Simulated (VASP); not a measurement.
# BeVN (P4/nmm) in VASP: single point with r2SCAN

Aim: the single point of BeVN with r2SCAN.

All numbers are computed with VASP 6.6.1; they aren't measurements. Logs are shortened: lines on timing, memory, paths and dates and some standing lists are left out, and cuts for length are marked.

## (1) The cell of the first run

It takes space group P4/nmm (No. 129, tetragonal). Conventional cell: a = 2.770 Å, b = 2.770 Å, c = 7.012 Å, α = 90.00°, β = 90.00°, γ = 90.00°. V (site symmetry 4mm) has 1 N at 1.75 Å within 2.3 Å. Be (site symmetry 4mm) has 5 N at 1.68 to 1.96 Å within 2.2 Å. N (site symmetry 4mm) has 5 Be at 1.68 to 1.96 Å and 1 V at 1.75 Å within 2.2 Å.

## (2) Single point, r2SCAN

Input file POSCAR:

```
BeVN
1.0
    2.7695980000      0.0000000000      0.0000000000
    0.0000000000      2.7695980000      0.0000000000
    0.0000000000      0.0000000000      7.0116390000
V Be N
2 2 2
Direct
    0.0000000000      0.5000000000      0.8748996290
    0.5000000000      0.0000000000      0.1251003710
    0.0000000000      0.5000000000      0.3859901719
    0.5000000000      0.0000000000      0.6140098281
    0.0000000000      0.5000000000      0.6255934034
    0.5000000000      0.0000000000      0.3744065966
```

Input file INCAR.step1:

```
PREC     = Accurate       # precision mode
ENCUT    = 520            # plane-wave cutoff, eV
ISMEAR   = -1             # smearing method
SIGMA    = 0.013          # smearing width, eV
LREAL    = False          # projectors in reciprocal space
LASPH    = True           # aspherical terms in the spheres
NELM     = 100            # most SCF steps
NBANDS   = 29             # bands
GGA      = PE             # functional
ALGO     = Normal         # electronic algorithm
EDIFF    = 1E-4           # SCF threshold, eV
LWAVE    = True           # write WAVECAR
LCHARG   = False          # write CHGCAR
```

Input file INCAR.step2:

```
PREC     = Accurate       # precision mode
ENCUT    = 520            # plane-wave cutoff, eV
EDIFF    = 1E-7           # SCF threshold, eV
ISMEAR   = -1             # smearing method
SIGMA    = 0.013          # smearing width, eV
LREAL    = False          # projectors in reciprocal space
LASPH    = True           # aspherical terms in the spheres
NELM     = 100            # most SCF steps
ALGO     = Normal         # electronic algorithm
ISIF     = 2              # what is computed and relaxed
LWAVE    = False          # write WAVECAR
LCHARG   = False          # write CHGCAR
METAGGA  = R2SCAN         # meta-GGA
LMIXTAU  = True         
NBANDS   = 29             # bands
ISTART   = 1
```

Input file KPOINTS:

```
regular mesh
0
Gamma
  9 9 4
```

Potentials or basis: VASP PAW PBE potentials, release 64 (V_sv, Be, N).

Launch:

```console
cat potpaw_PBE.64/V_sv/POTCAR potpaw_PBE.64/Be/POTCAR potpaw_PBE.64/N/POTCAR > POTCAR
cp INCAR.step1 INCAR
mpirun -np 1 vasp_std > vasp.out
cp INCAR.step2 INCAR
mpirun -np 1 vasp_std > vasp.out
```

OUTCAR:

```text
PREC = Accurate
   ENCUT = 520
   EDIFF = 1E-7
   ISMEAR = -1
   LREAL = False
   LASPH = True
   NELM = 100
   ISIF = 2
   METAGGA = R2SCAN
   ISTART = 1

 ion  position               nearest neighbor table
   1  0.000  0.500  0.875-   5 1.75   2 2.63   2 2.63   2 2.63   2 2.63
   2  0.500  0.000  0.125-   6 1.75   1 2.63   1 2.63   1 2.63   1 2.63
   3  0.000  0.500  0.386-   5 1.68   6 1.96   6 1.96   6 1.96   6 1.96
   4  0.500  0.000  0.614-   6 1.68   5 1.96   5 1.96   5 1.96   5 1.96
   5  0.000  0.500  0.626-   3 1.68   1 1.75   4 1.96   4 1.96   4 1.96   4 1.96
   6  0.500  0.000  0.374-   4 1.68   2 1.75   3 1.96   3 1.96   3 1.96   3 1.96

  LATTYP: Found a simple tetragonal cell.
 ALAT       =     2.7695980000
 C/A-ratio  =     2.5316450257

  Lattice vectors:

 A1 = (   2.7695980000,   0.0000000000,   0.0000000000)
 A2 = (   0.0000000000,   2.7695980000,   0.0000000000)
 A3 = (   0.0000000000,   0.0000000000,   7.0116390000)

Analysis of symmetry for initial positions (statically):
=====================================================================
 Subroutine PRICEL returns:
 Original cell was already a primitive cell.

 Routine SETGRP: Setting up the symmetry group for a
 simple tetragonal supercell.

 Subroutine GETGRP returns: Found 16 space group operations
 (whereof  8 operations were pure point group operations)
 out of a pool of 16 trial point group operations.

The static configuration has the point symmetry D_2d.
 The point group associated with its full space group is D_4h.

Analysis of symmetry for dynamics (positions and initial velocities):
=====================================================================
 Subroutine PRICEL returns:
 Original cell was already a primitive cell.

 Routine SETGRP: Setting up the symmetry group for a
 simple tetragonal supercell.

 Subroutine GETGRP returns: Found 16 space group operations
 (whereof  8 operations were pure point group operations)
 out of a pool of 16 trial point group operations.

The dynamic configuration has the point symmetry D_2d.
 The point group associated with its full space group is D_4h.

 Subroutine INISYM returns: Found 16 space group operations
 (whereof  8 operations are pure point group operations),
 and found     1 'primitive' translations

[... 101 lines left out ...]
   NELM   =    100;   NELMIN=  2; NELMDL=  0     # of ELM steps
   EDIFF  = 0.1E-06   stopping-criterion for ELM
   LREAL  =      F    real-space projection
   EDIFFG = 0.1E-05   stopping-criterion for IOM
   NSW    =      0    number of steps for IOM
   IBRION =     -1    ionic relax: 0-MD 1-quasi-New 2-CG
   NFREE  =      0    steps in history (QN), initial steepest desc. (CG)
   ISIF   =      2    stress and relaxation
   ISYM   =      2    0-nonsym 1-usesym 2-fastsym
   POTIM  = 0.5000    time-step for ionic-motion
   TEBEG  =    0.0;   TEEND  =   0.0 temperature during run
   PSTRESS=    0.0 pullay stress
   NELECT =      40.0000    total number of electrons
   NUPDOWN=      -1.0000    fix difference up-down
   EMIN   =  10.00;   EMAX   =-10.00  energy-range for DOS
   EFERMI =   0.00;   METHOD = LEGACY
   ISMEAR =    -1;   SIGMA  =   0.01  broadening in eV -4-tet -1-fermi 0-gaus
   EFERMI_NEDOS =   21; number of points for ismear=-14 and -15
   IALGO  =     38    algorithm
   IMIX   =      4    mixing-type and parameters
     AMIX     =   0.40;   BMIX     =  1.00
     AMIX_MAG =   1.60;   BMIX_MAG =  1.00
  volume/ion in A,a.u.               =       8.96        60.49
  Fermi-wavevector in a.u.,A,eV,Ry     =   1.483237  2.802911 29.932700  2.199991
  Thomas-Fermi vector in A             =   2.596923
   LORBIT       =      0    0 simple, 1 ext, 2 COOP (PROOUT), +10 PAW based schemes
   METAGGA = R2SCAN    functional components
   LHFCALC =     F    Hartree Fock is set to
   AEXX    =    0.0000 exact exchange contribution
   IVDW    =     0    specifies the selected vdW correction
   LEPSILON=     F    determine dielectric tensor
   LRPA    =     F    only Hartree local field effects (RPA)
 non-spin polarized calculation
  energy-cutoff  :      520.00
  volume of cell :       53.78
 maximum number of plane-waves:      1463
 NGX is ok and might be reduce to    24
   NGX = 11   NGY = 11   NGZ = 27

 number of electron      40.0000008 magnetization

 Free energy of the ion-electron system (eV)
  ---------------------------------------------------
  ext. energy  EPLUGINS =         0.00000000
  ---------------------------------------------------
  free energy    TOTEN  =       -58.00471935 eV

  energy without entropy =      -58.00376056  energy(sigma->0) =      -58.00423995

 E-fermi :   9.4215     XC(G=0): -13.1721

 val. band max:        9.3887232614   @ k =   0.3333   0.0000   0.5000
 cond. band min:       9.4312379535   @ k =   0.3333   0.0000   0.2500
 fundamental gap:      0.0425146921
 Fermi energy:         9.4214595006

 k-point     1 :       0.0000    0.0000    0.0000
  band No.  band energies     occupation
      1     -57.8810      2.00000
      2     -57.7311      2.00000
      3     -31.0635      2.00000
      4     -30.6477      2.00000
      5     -30.3603      2.00000
      6     -30.3603      2.00000
[... 757 lines left out ...]
     28      13.6647      0.00000
     29      17.2237      0.00000

 [... further k-points ...]

------------------------ aborting loop because EDIFF is reached ----------------------------------------

  FORCE on cell =-STRESS in cart. coord.  units (eV):
  Direction    XX          YY          ZZ          XY          YZ          ZX
  --------------------------------------------------------------------------------------
  -------------------------------------------------------------------------------------
  Total        0.2773048      0.2773048      6.9865286      0.0000000     -0.0000000      0.0000000
  in kB        8.2606625      8.2606625    208.1224846      0.0000000     -0.0000000      0.0000000
  external PRESSURE =      74.8812699 kB  Pullay stress =       0.0000000 kB

 VOLUME and BASIS-vectors are now :
 -----------------------------------------------------------------------------
  energy-cutoff  :      520.00
  volume of cell :       53.78
      direct lattice vectors                 reciprocal lattice vectors
     2.769598000  0.000000000  0.000000000     0.361063230  0.000000000  0.000000000
     0.000000000  2.769598000  0.000000000     0.000000000  0.361063230  0.000000000
     0.000000000  0.000000000  7.011639000     0.000000000  0.000000000  0.142620007

 POSITION                                       TOTAL-FORCE (eV/Angst)
 -----------------------------------------------------------------------------------
      0.00000      1.38480      6.13448         0.000000     -0.000000      0.179946
      1.38480      0.00000      0.87716         0.000000      0.000000     -0.179946
      0.00000      1.38480      2.70642        -0.000000      0.000000      0.010313
      1.38480      0.00000      4.30522         0.000000      0.000000     -0.010313
      0.00000      1.38480      4.38644         0.000000      0.000000     -0.165636
      1.38480      0.00000      2.62520        -0.000000      0.000000      0.165636
 -----------------------------------------------------------------------------------
    total drift:                                0.000000      0.000000      0.000000

  FREE ENERGIE OF THE ION-ELECTRON SYSTEM (eV)
  ---------------------------------------------------
  free  energy   TOTEN  =       -58.0047193526 eV

  energy  without entropy=      -58.0037605559  energy(sigma->0) =      -58.00423995
```

OSZICAR.step1:

```text
N       E                     dE             d eps       ncg     rms          rms(c)
DAV:   1     0.479921656325E+03    0.47992E+03   -0.23090E+04  2626   0.149E+03
DAV:   2    -0.152681736888E+02   -0.49519E+03   -0.47622E+03  2690   0.473E+02
DAV:   3    -0.514847491682E+02   -0.36217E+02   -0.35362E+02  3304   0.131E+02
DAV:   4    -0.524997055208E+02   -0.10150E+01   -0.10116E+01  3089   0.203E+01
DAV:   5    -0.525158577248E+02   -0.16152E-01   -0.16149E-01  3163   0.263E+00    0.379E+01
DAV:   6    -0.504763328606E+02    0.20395E+01   -0.71904E+01  3366   0.641E+01    0.206E+01
DAV:   7    -0.457455942575E+02    0.47307E+01   -0.55123E+01  3259   0.590E+01    0.144E+01
DAV:   8    -0.445853667603E+02    0.11602E+01   -0.59220E+00  3010   0.168E+01    0.439E+00
DAV:   9    -0.443979107243E+02    0.18746E+00   -0.74046E-01  3300   0.532E+00    0.130E+00
DAV:  10    -0.444050184619E+02   -0.71077E-02   -0.10158E-01  3202   0.211E+00    0.842E-01
DAV:  11    -0.443962692824E+02    0.87492E-02   -0.28671E-02  3281   0.137E+00    0.152E-01
DAV:  12    -0.443964120374E+02   -0.14276E-03   -0.28078E-03  2455   0.296E-01    0.911E-02
DAV:  13    -0.443963891641E+02    0.22873E-04   -0.32812E-04  2521   0.167E-01
   1 F= -.44396389E+02 E0= -.44396002E+02  d E =-.774941E-03
```

It took 3.3 min on 1 thread of AMD EPYC 9R45 (Zen 5), shared host; peak memory 0.19 GiB.

What came out:

```yaml
Free_energy: -58.0047 eV
Pressure: 7.5 GPa
Largest_force: 0.180 eV/Å
Band_gap_on_the_k_mesh: zero (band 20 reaches 9.47 eV, above the bottom of band 21 at 9.37 eV)
```

Forces in eV/Å, atoms in the order of the input:
```
V    0.000  0.000  0.180
V    0.000  0.000 -0.180
Be   0.000  0.000  0.010
Be   0.000  0.000 -0.010
N    0.000  0.000 -0.166
N    0.000  0.000  0.166
```

Caveat: the PAW data sets were made with another functional, which shifts forces and pressure a little; the run has no spin polarisation.
